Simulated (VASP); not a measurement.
# Pd2PtS3 (I4/mmm) in VASP: a series of runs

The runs below take Pd2PtS3 through relaxation of cell and atoms, single point, with PBE.

All numbers are computed with VASP 6.6.1; they aren't measurements. Logs are shortened: lines on timing, memory, paths and dates and some standing lists are left out, and cuts for length are marked.

### Step 1. The cell of the first run

The structure is tetragonal, space group I4/mmm (No. 139). Conventional cell: a = 4.799 Å, b = 4.799 Å, c = 9.246 Å, α = 90.00°, β = 90.00°, γ = 90.00°. Pd (site symmetry -4m2) has 2 S at 2.31 Å within 3.1 Å. Pt (site symmetry 4/mmm) has 4 S at 2.40 Å within 3.2 Å. S (site symmetry mmm) has 2 Pd at 2.31 Å and 2 Pt at 2.40 Å and 2 S at 2.40 Å within 3.1 Å. S (site symmetry 4/mmm) has 4 S at 2.40 Å within 3.2 Å.

The cell was generated, and may not be a known phase.

### Step 2. Relaxation of cell and atoms, PBE

Input file INCAR:

```
SYSTEM = Pd2PtS3
PREC = Accurate
ENCUT = 600
EDIFF = 1E-6
ISMEAR = 0
SIGMA = 0.1
LREAL = .False.
LASPH = .True.
NELM = 80
ALGO = Normal
ISIF = 3
LWAVE = .False.
LCHARG = .False.
GGA = PE
IBRION = 2
NSW = 90
EDIFFG = -0.04
```

Input file KPOINTS:

```
Automatic mesh
0
Gamma
  6 6 6
  0 0 0
```

Input file POSCAR:

```
Pd2PtS3
1.0
   -2.3995244245      2.3995244245      4.6227802688
    2.3995244245     -2.3995244245      4.6227802688
    2.3995244245      2.3995244245     -4.6227802688
Pd Pt S
2 1 3
Direct
    0.7500000000      0.2500000000      0.5000000000
    0.2500000000      0.7500000000      0.5000000000
    0.5000000000      0.5000000000      0.0000000000
    0.5000000000      0.0000000000      0.5000000000
    0.0000000000      0.5000000000      0.5000000000
    0.0000000000      0.0000000000      0.0000000000
```

Potentials or basis: VASP PAW PBE potentials, release 64 (Pd, Pt, S).

Command:

```
cat potpaw_PBE.64/Pd/POTCAR potpaw_PBE.64/Pt/POTCAR potpaw_PBE.64/S/POTCAR > POTCAR
mpirun -np 1 vasp_std > vasp.out
```

OUTCAR:

```text
SYSTEM = Pd2PtS3
   PREC = Accurate
   ENCUT = 600
   EDIFF = 1E-6
   ISMEAR = 0
   LREAL = .False.
   LASPH = .True.
   NELM = 80
   ISIF = 3
   GGA = PE
   IBRION = 2
   NSW = 90
   EDIFFG = -0.04

 ion  position               nearest neighbor table
   1  0.750  0.250  0.500-   4 2.31   5 2.31   3 3.33   3 3.33   3 3.33   3 3.33   2 3.39   2 3.39
                             2 3.39   2 3.39
   2  0.250  0.750  0.500-   4 2.31   5 2.31   3 3.33   3 3.33   3 3.33   3 3.33   1 3.39   1 3.39
                             1 3.39   1 3.39
   3  0.500  0.500  0.000-   4 2.40   5 2.40   4 2.40   5 2.40   2 3.33   1 3.33   1 3.33   2 3.33
                             2 3.33   1 3.33   1 3.33   2 3.33
   4  0.500  0.000  0.500-   1 2.31   2 2.31   3 2.40   6 2.40   3 2.40   6 2.40
   5  0.000  0.500  0.500-   1 2.31   2 2.31   3 2.40   6 2.40   6 2.40   3 2.40
   6  0.000  0.000  0.000-   4 2.40   5 2.40   5 2.40   4 2.40

  LATTYP: Found a body centered tetragonal cell.
 ALAT       =     4.7990488490
 C/A-ratio  =     1.9265402017

  Lattice vectors:

 A1 = (  -2.3995244245,   2.3995244245,   4.6227802688)
 A2 = (   2.3995244245,  -2.3995244245,   4.6227802688)
 A3 = (   2.3995244245,   2.3995244245,  -4.6227802688)

Analysis of symmetry for initial positions (statically):
=====================================================================
 Subroutine PRICEL returns:
 Original cell was already a primitive cell.

 Routine SETGRP: Setting up the symmetry group for a
 body centered tetragonal supercell.

 Subroutine GETGRP returns: Found 16 space group operations
 (whereof 16 operations were pure point group operations)
 out of a pool of 16 trial point group operations.

The static configuration has the point symmetry D_4h.

Analysis of symmetry for dynamics (positions and initial velocities):
=====================================================================
 Subroutine PRICEL returns:
 Original cell was already a primitive cell.

 Routine SETGRP: Setting up the symmetry group for a
 body centered tetragonal supercell.

 Subroutine GETGRP returns: Found 16 space group operations
 (whereof 16 operations were pure point group operations)
 out of a pool of 16 trial point group operations.

The dynamic configuration has the point symmetry D_4h.

 Subroutine INISYM returns: Found 16 space group operations
 (whereof 16 operations are pure point group operations),
 and found     1 'primitive' translations

----------------------------------------------------------------------------------------

                                     Primitive cell

  volume of cell :     106.4667

  direct lattice vectors                    reciprocal lattice vectors
    -2.399524425  2.399524425  4.622780269     0.000000000  0.208374624  0.108160019
     2.399524425 -2.399524425  4.622780269     0.208374624  0.000000000  0.108160019
     2.399524425  2.399524425 -4.622780269     0.208374624  0.208374624  0.000000000

  length of vectors
     5.734590861  5.734590861  5.734590861     0.234773452  0.234773452  0.294686219

  position of ions in fractional coordinates (direct lattice)
     0.750000000  0.250000000  0.500000000
     0.250000000  0.750000000  0.500000000
     0.500000000  0.500000000  0.000000000
     0.500000000  0.000000000  0.500000000
     0.000000000  0.500000000  0.500000000
     0.000000000  0.000000000  0.000000000

  ion indices of the primitive-cell ions
   primitive index   ion index
                 1           1
                 2           2
                 3           3
                 4           4
                 5           5
                 6           6

----------------------------------------------------------------------------------------

 KPOINTS: Automatic mesh

Automatic generation of k-mesh.
 Grid dimensions read from file:
 generate k-points for:    6    6    6

 Generating k-lattice:

  Cartesian coordinates                     Fractional coordinates (reciprocal lattice)
     0.000000000  0.034729104  0.018026670     0.166666667  0.000000000 -0.000000000
     0.034729104  0.000000000  0.018026670     0.000000000  0.166666667 -0.000000000
     0.034729104  0.034729104  0.000000000     0.000000000  0.000000000  0.166666667

  Length of vectors
     0.039128909  0.039128909  0.049114370

  Shift w.r.t. Gamma in fractional coordinates (k-lattice)
     0.000000000  0.000000000  0.000000000

 Subroutine IBZKPT returns following result:
 ===========================================

 Found     30 irreducible k-points:

 Following reciprocal coordinates:
            Coordinates               Weight
  0.000000  0.000000  0.000000      1.000000
  0.166667 -0.000000  0.000000      8.000000
  0.333333  0.000000 -0.000000      8.000000
  0.500000  0.000000  0.000000      4.000000
  0.166667  0.166667  0.000000      8.000000
  0.333333  0.166667  0.000000     16.000000
[... 16 lines left out ...]
 -0.333333 -0.333333  0.166667      8.000000
 -0.166667 -0.333333  0.166667      8.000000
 [... further k-points ...]
   k-points           NKPTS =     30   k-points in BZ     NKDIM =     30   number of bands    NBANDS=     28
   number of dos      NEDOS =    301   number of ions     NIONS =      6
   total plane-waves  NPLWV = 110592
   dimension x,y,z NGX =    48 NGY =   48 NGZ =   48
   dimension x,y,z NGXF=    96 NGYF=   96 NGZF=   96
   ions per type =               2   1   3
   NGX,Y,Z   is equivalent  to a cutoff of  13.92, 13.92, 13.92 a.u.
   NGXF,Y,Z  is equivalent  to a cutoff of  27.83, 27.83, 27.83 a.u.
 SYSTEM =  Pd2PtS3
   PREC   = accura    normal or accurate (medium, high low for compatibility)
   ISTART =      0    job   : 0-new  1-cont  2-samecut
   ICHARG =      2    charge: 1-file 2-atom 10-const
   ISPIN  =      1    spin polarized calculation?
   LNONCOLLINEAR =      F non collinear calculations
   LSORBIT =      F    spin-orbit coupling
   LASPH  =      T    aspherical Exc in radial PAW
   ENCUT  =  600.0 eV  44.10 Ry    6.64 a.u.  11.45 11.45 11.45*2*pi/ulx,y,z
   NELM   =     80;   NELMIN=  2; NELMDL= -5     # of ELM steps
   EDIFF  = 0.1E-05   stopping-criterion for ELM
   LREAL  =      F    real-space projection
   EDIFFG = -.4E-01   stopping-criterion for IOM
   NSW    =     90    number of steps for IOM
   IBRION =      2    ionic relax: 0-MD 1-quasi-New 2-CG
   NFREE  =      1    steps in history (QN), initial steepest desc. (CG)
   ISIF   =      3    stress and relaxation
   ISYM   =      2    0-nonsym 1-usesym 2-fastsym
   POTIM  = 0.5000    time-step for ionic-motion
   TEBEG  =    0.0;   TEEND  =   0.0 temperature during run
   PSTRESS=    0.0 pullay stress
   NELECT =      48.0000    total number of electrons
   NUPDOWN=      -1.0000    fix difference up-down
   EMIN   =  10.00;   EMAX   =-10.00  energy-range for DOS
   EFERMI =   0.00;   METHOD = LEGACY
   ISMEAR =     0;   SIGMA  =   0.10  broadening in eV -4-tet -1-fermi 0-gaus
   EFERMI_NEDOS =   21; number of points for ismear=-14 and -15
   IALGO  =     38    algorithm
   IMIX   =      4    mixing-type and parameters
     AMIX     =   0.40;   BMIX     =  1.00
     AMIX_MAG =   1.60;   BMIX_MAG =  1.00
  volume/ion in A,a.u.               =      17.74       119.75
  Fermi-wavevector in a.u.,A,eV,Ry     =   1.255309  2.372190 21.440077  1.575801
  Thomas-Fermi vector in A             =   2.389072
   LORBIT       =      0    0 simple, 1 ext, 2 COOP (PROOUT), +10 PAW based schemes
   GGA     = PE    functional components
   LHFCALC =     F    Hartree Fock is set to
   AEXX    =    0.0000 exact exchange contribution
   IVDW    =     0    specifies the selected vdW correction
   LEPSILON=     F    determine dielectric tensor
   LRPA    =     F    only Hartree local field effects (RPA)
 conjugate gradient relaxation of ions
 non-spin polarized calculation
 Gauss-broadening in eV      SIGMA  =   0.10
  energy-cutoff  :      600.00
  volume of cell :      106.47
 maximum number of plane-waves:      3635
 NGX is ok and might be reduce to    48

 number of electron      48.0000006 magnetization

 Free energy of the ion-electron system (eV)
  ---------------------------------------------------
  ext. energy  EPLUGINS =         0.00000000
  ---------------------------------------------------
  free energy    TOTEN  =       -27.44366410 eV

  energy without entropy =      -27.42436646  energy(sigma->0) =      -27.43401528

 E-fermi :   7.2887     XC(G=0): -11.1218

 val. band max:        7.2866658007   @ k =  -0.3333   0.5000   0.1667
 cond. band min:       7.3108186371   @ k =  -0.1667   0.5000   0.1667
 fundamental gap:      0.0241528365
 Fermi energy:         7.2886969101

 k-point     1 :       0.0000    0.0000    0.0000
  band No.  band energies     occupation
      1      -9.5070      2.00000
      2      -6.8687      2.00000
      3      -3.6915      2.00000
      4      -0.6696      2.00000
      5      -0.6696      2.00000
      6       0.7873      2.00000
[... 20 lines left out ...]
     27       9.2951      0.00000
     28      10.8639      0.00000

 k-point     2 :       0.1667   -0.0000    0.0000
  band No.  band energies     occupation
      1      -9.3518      2.00000
      2      -6.9774      2.00000
      3      -4.0920      2.00000
      4      -0.6486      2.00000
      5      -0.0358      2.00000
      6       0.7944      2.00000
[... 20 lines left out ...]
     27       9.8289      0.00000
     28      10.6182      0.00000

 k-point     3 :       0.3333    0.0000   -0.0000
  band No.  band energies     occupation
      1      -8.9202      2.00000
      2      -7.3990      2.00000
      3      -4.4809      2.00000
      4      -0.6038      2.00000
      5       0.0559      2.00000
      6       0.7542      2.00000
[... 616 lines left out ...]
      3      -4.4367      2.00000
      4      -0.0545      2.00000
      5       0.0989      2.00000
      6       0.4404      2.00000
[... 20 lines left out ...]
     27      10.4086      0.00000
     28      10.5111      0.00000

 k-point    24 :      -0.1667   -0.3333    0.1667
  band No.  band energies     occupation
      1      -9.2565      2.00000
      2      -7.1458      2.00000
      3      -4.0396      2.00000
      4      -0.5862      2.00000
      5       0.0439      2.00000
      6       0.5904      2.00000
[... 20 lines left out ...]
     27      10.1083      0.00000
     28      10.6031      0.00000

 [... further k-points ...]

------------------------ aborting loop because EDIFF is reached ----------------------------------------

  FORCE on cell =-STRESS in cart. coord.  units (eV):
  Direction    XX          YY          ZZ          XY          YZ          ZX
  --------------------------------------------------------------------------------------
  -------------------------------------------------------------------------------------
  Total       -0.0063028     -0.0063028      0.0055765      0.0000000      0.0000000      0.0000000
  in kB       -0.0948482     -0.0948482      0.0839191      0.0000000      0.0000000      0.0000000
  external PRESSURE =      -0.0352591 kB  Pullay stress =       0.0000000 kB

 VOLUME and BASIS-vectors are now :
 -----------------------------------------------------------------------------
  energy-cutoff  :      600.00
  volume of cell :      106.47
      direct lattice vectors                 reciprocal lattice vectors
    -2.399524425  2.399524425  4.622780269     0.000000000  0.208374624  0.108160019
     2.399524425 -2.399524425  4.622780269     0.208374624  0.000000000  0.108160019
     2.399524425  2.399524425 -4.622780269     0.208374624  0.208374624  0.000000000

 POSITION                                       TOTAL-FORCE (eV/Angst)
 -----------------------------------------------------------------------------------
      0.00000      2.39952      2.31139         0.000000     -0.000000     -0.000000
      2.39952      0.00000      2.31139        -0.000000     -0.000000      0.000000
      0.00000      0.00000      4.62278         0.000000      0.000000      0.000000
      0.00000      2.39952      0.00000         0.000000      0.000000      0.000000
      2.39952      0.00000      0.00000         0.000000      0.000000      0.000000
      0.00000      0.00000      0.00000         0.000000      0.000000      0.000000
 -----------------------------------------------------------------------------------
    total drift:                               -0.000000     -0.000000      0.000000

  FREE ENERGIE OF THE ION-ELECTRON SYSTEM (eV)
  ---------------------------------------------------
  free  energy   TOTEN  =       -27.4436641007 eV

  energy  without entropy=      -27.4243664607  energy(sigma->0) =      -27.43401528

 reached required accuracy - stopping structural energy minimisation
```

It took 72 s on 1 thread of Intel Xeon 6975P-C (Granite Rapids), shared host; peak memory 0.39 GiB.

Results:

* Free energy: -27.4437 eV
* Pressure after relaxing: 0.0 GPa
* Band gap on the k mesh: zero (bands 24 and 25 overlap by 0.79 eV)

Final structure:
```cif
data_structure
_symmetry_space_group_name_H-M 'P 1'
_symmetry_Int_Tables_number 1
_cell_length_a 5.7346
_cell_length_b 5.7346
_cell_length_c 5.7346
_cell_angle_alpha 130.529
_cell_angle_beta 130.529
_cell_angle_gamma 72.562
_cell_volume 106.47
loop_
_atom_site_label
_atom_site_type_symbol
_atom_site_fract_x
_atom_site_fract_y
_atom_site_fract_z
_atom_site_occupancy
Pd1 Pd 0.75000 0.25000 0.50000 1
Pd2 Pd 0.25000 0.75000 0.50000 1
Pt1 Pt 0.50000 0.50000 0.00000 1
S1 S 0.50000 0.00000 0.50000 1
S2 S 0.00000 0.50000 0.50000 1
S3 S 0.00000 0.00000 0.00000 1
```

Caveat: spin-orbit coupling is left out, which moves the levels of the heavy elements.

### Step 3. Single point, PBE, collinear spin

This run uses another cell than the first one, of 22.89 Å³/atom.

Input file INCAR:

```
PREC = Accurate
ENCUT = 520
EDIFF = 1E-6
ISMEAR = 0
SIGMA = 0.1
LREAL = F
LASPH = T
NELM = 150
ALGO = Normal
ISIF = 2
LWAVE = F
LCHARG = F
ISPIN = 2
MAGMOM = 1 1 1 0 0 0
LORBIT = 11
LMAXMIX = 4
GGA = PE
NBANDS = 37
```

Input file KPOINTS:

```
Automatic mesh
0
Gamma
  4 4 4
```

POSCAR: that of step 2 with these lines changed.

```diff
@@ -2,5 +2,5 @@
 1.0
-   -2.3995244245      2.3995244245      4.6227802688
-    2.3995244245     -2.3995244245      4.6227802688
-    2.3995244245      2.3995244245     -4.6227802688
+   -2.9420465800      2.9420465800      3.9662751900
+    2.9420465800     -2.9420465800      3.9662751900
+    2.9420465800      2.9420465800     -3.9662751900
 Pd Pt S
```

Potentials or basis: VASP PAW PBE potentials, release 64 (Pd, Pt, S).

Command:

```
cat potpaw_PBE.64/Pd/POTCAR potpaw_PBE.64/Pt/POTCAR potpaw_PBE.64/S/POTCAR > POTCAR
mpirun -np 1 vasp_std > vasp.out
```

Wall time 1.7 min (1 thread of Intel Xeon 6975P-C (Granite Rapids), shared host); peak memory 0.46 GiB.

The run converged. Its results:

```
Free energy                                           : -22.0052 eV
Pressure                                              : 7.6 GPa
Band gap on the k mesh                                : zero (filled and empty bands overlap)
Net moment                                            : -0.01 μB per cell
Valence electrons inside the program's atomic spheres : Pd 9.98; Pt 8.68; S 3.68, 3.50 (each value once)
```

Stress tensor (GPa, compression positive):
```
-12.29   0.00   0.00
  0.00 -12.29   0.00
  0.00   0.00  47.51
```

Levels at points of the mesh, in eV from the Fermi level:
Spin up:
```csv
k point,band 21,band 22,band 23,band 24,band 25,band 26,band 27,band 28
"(0.00, 0.00, 0.00)",-1.05,-0.70,-0.70,-0.44,0.07,0.82,2.05,2.05
"(0.50, 0.00, 0.00)",-0.91,-0.87,-0.69,-0.64,-0.04,0.53,1.65,2.65
"(0.50, 0.50, 0.00)",-0.88,-0.70,-0.47,-0.43,0.21,0.45,1.84,3.38
"(0.50, 0.50, 0.50)",-1.00,-0.83,-0.03,-0.03,0.33,0.50,2.01,2.01
```
Spin down:
```tsv
k point	band 22	band 23	band 24	band 25	band 26	band 27
(0.00, 0.00, 0.00)	-0.70	-0.70	-0.45	0.07	0.82	2.05
(0.50, 0.00, 0.00)	-0.88	-0.69	-0.64	-0.04	0.53	1.65
(0.50, 0.50, 0.00)	-0.70	-0.47	-0.43	0.21	0.45	1.84
(0.50, 0.50, 0.50)	-0.83	-0.03	-0.03	0.33	0.49	2.01
```

Caveat: the stress differs along the axes, from -12 to 48 GPa; spin-orbit coupling is left out, which moves the levels of the heavy elements.

The gap in the log of VASP goes by the Fermi energy; the results here count the filled bands.